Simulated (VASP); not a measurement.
Here is a VASP 6.6.1 calculation.

The input INCAR:

```
ALGO     = Fast           # electronic algorithm
EDIFF    = 1E-6           # SCF threshold, eV
ENCUT    = 520            # plane-wave cutoff, eV
GGA      = PS             # functional
ISIF     = 2              # what is computed and relaxed
ISMEAR   = -1             # smearing method
ISPIN    = 2              # spin polarisation
LASPH    = True           # aspherical terms in the spheres
LCHARG   = False          # write CHGCAR
LMAXMIX  = 4              # l up to which the mixer works
LORBIT   = 11             # projections on sites
LREAL    = False          # projectors in reciprocal space
LWAVE    = False          # write WAVECAR
MAGMOM   = 1 1            # initial moments
NBANDS   = 22             # bands
NELM     = 150            # most SCF steps
PREC     = Accurate       # precision mode
SIGMA    = 0.05           # smearing width, eV
```

KPOINTS

```
k-points
0
Gamma
  9 9 9
```

File POSCAR:

```
TiNi
1.0
    3.0466705404      0.0000000000      0.0000000000
    0.0000000000      3.0466705404      0.0000000000
    0.0000000000      0.0000000000      3.0466705404
Ni Ti
1 1
Direct
    0.0000000000      0.0000000000      0.0000000000
    0.5000000000      0.5000000000      0.5000000000
```

Potentials or basis: VASP PAW PBE potentials, release 64 (Ni, Ti_sv).

The run is started by

```console
$ cat potpaw_PBE.64/Ni/POTCAR potpaw_PBE.64/Ti_sv/POTCAR > POTCAR
$ mpirun -np 1 vasp_std > vasp.out
```

Question: Predict the band gap on the k mesh.

Answer: Zero (filled and empty bands overlap).

Question: Predict the pressure.

Answer: -11.3 GPa.

Question: What does it give for the net moment?

Answer: 0.01 μB per cell.

Caveat: the PAW data sets were made with another functional, which shifts forces and pressure a little.

Timing: the PBEsol single point behind this (2 atoms in its input) took 27 s of wall time on one MPI rank of Intel Xeon Platinum 8488C (Sapphire Rapids). The host was shared, so the time is rough.
